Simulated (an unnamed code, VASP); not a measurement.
**One calculation of Si4N, two programs**

Contents of INCAR:

```
SYSTEM = Si4N
  ALGO = Normal
  DIPOL = 0.5 0.5 0.379
  EDIFF = 1E-6
  ENCUT = 1000
  GGA = PE
  GGA_COMPAT = .FALSE.
  IDIPOL = 3
  ISIF = 2
  ISMEAR = 0
  IVDW = 12
  LASPH = .TRUE.
  LCHARG = .TRUE.
  LDIPOL = .TRUE.
  LELF = .TRUE.
  LREAL = .FALSE.
  LVACPOTAV = .TRUE.
  LVHAR = .TRUE.
  LWAVE = .FALSE.
  NBANDS = 32
  NELM = 120
  NELMDL = -8
  PREC = Accurate
  SIGMA = 0.05
```

KPOINTS

```
k-points
0
G
  9 9 1
  0 0 0
```

File POSCAR:

```
Si4N
1.0
    3.8155170209      0.0000000000      0.0000000000
   -1.9077585104      3.3043346686      0.0000000000
    0.0000000000      0.0000000000     28.9874813843
Si N
8 2
Direct
    0.6666666667      0.3333333333      0.1379906018
    0.3333333333      0.6666666667      0.1654736894
    0.3333333333      0.6666666667      0.2468813277
    0.6666666667      0.3333333333      0.2743644153
    0.6666666667      0.3333333333      0.3556303104
    0.3333333333      0.6666666667      0.3827070033
    0.3333333333      0.6666666667      0.4657581680
    0.6666666667      0.3333333333      0.4894347735
    0.8333333333      0.6666666667      0.6170760801
    0.8333333333      0.6666666667      0.6550234956
```

Input for the unnamed code:

```yaml
crystal:
  lattice:
    - [3.8155170209, 0.0, 0.0]
    - [-1.9077585104, 3.3043346686, 0.0]
    - [0.0, 0.0, 28.9874813843]
  atoms:
    - { symbol: Si, position: [0.6666666667, 0.3333333333, 0.1379906018] }
    - { symbol: Si, position: [0.3333333333, 0.6666666667, 0.1654736894] }
    - { symbol: Si, position: [0.3333333333, 0.6666666667, 0.2468813277] }
    - { symbol: Si, position: [0.6666666667, 0.3333333333, 0.2743644153] }
    - { symbol: Si, position: [0.6666666667, 0.3333333333, 0.3556303104] }
    - { symbol: Si, position: [0.3333333333, 0.6666666667, 0.3827070033] }
    - { symbol: Si, position: [0.3333333333, 0.6666666667, 0.465758168] }
    - { symbol: Si, position: [0.6666666667, 0.3333333333, 0.4894347735] }
    - { symbol: "N", position: [0.8333333333, 0.6666666667, 0.6170760801] }
    - { symbol: "N", position: [0.8333333333, 0.6666666667, 0.6550234956] }
basis:
  ecutwfc: 420
kpoints:
  mp_grid: { grid: [9, 9, 1] }
hamiltonian:
  xc: pbe
  pseudopotentials: { kind: paw, paw: { folder: soft_1 } }
  dispersion: d3bj
scf:
  occupations: { method: gaussian, width: 0.05 }
output:
  forces: true
  eigenvalues: true
efield:
  axis: 3
  dipole_correction: true
  ramp_width: 0.04
```

Alike in both runs: task single point; functional PBE; dispersion D3(BJ); k mesh 9 × 9 × 1; occupations gaussian, width 0.05 eV; no spin polarisation.

|  | VASP | unnamed code |
| --- | --- | --- |
| version | VASP 6.6.1 | unnamed code |
| potentials or method | VASP PAW PBE potentials, release 64 (Si, N_h) | scalar-relativistic, plane waves, PAW |
| plane-wave cutoff (eV) | 1000 | 420 |
| valence electrons in the cell | 42 | 42 |

|  | VASP | unnamed code | unnamed code less VASP |
| --- | --- | --- | --- |
| gap on the k mesh at the Fermi level (eV) | none | none | - |
| rms of the force components (eV/Å) | 0.191 | 0.179 | -0.0119 |
| work function, face that differs most (eV) | 4.69 | 4.69 | -0.004 |

Atom by atom the forces differ by 0.020 eV/Å (rms over components). A gap of «none» marks a metal or a gap that the smearing closes.

Run times:

|  | unnamed code | VASP |
| --- | --- | --- |
| wall time | 34 s | not given |
| run on | 1 thread | 1 core |
| processor | Arm Neoverse V1 | Intel Xeon Platinum 8488C (Sapphire Rapids) |
| launch command | `dft run input.yaml --threads 1 --pin off --max-ram 3072MiB --backend cpu --events-out ev --progress --plain --runs-dir out` | `mpirun -np 1 vasp_std > vasp.out` |

Each run was timed once on a host shared with other jobs, which can slow it. A run may also have computed things that aren't shown. The unnamed code was a development build.
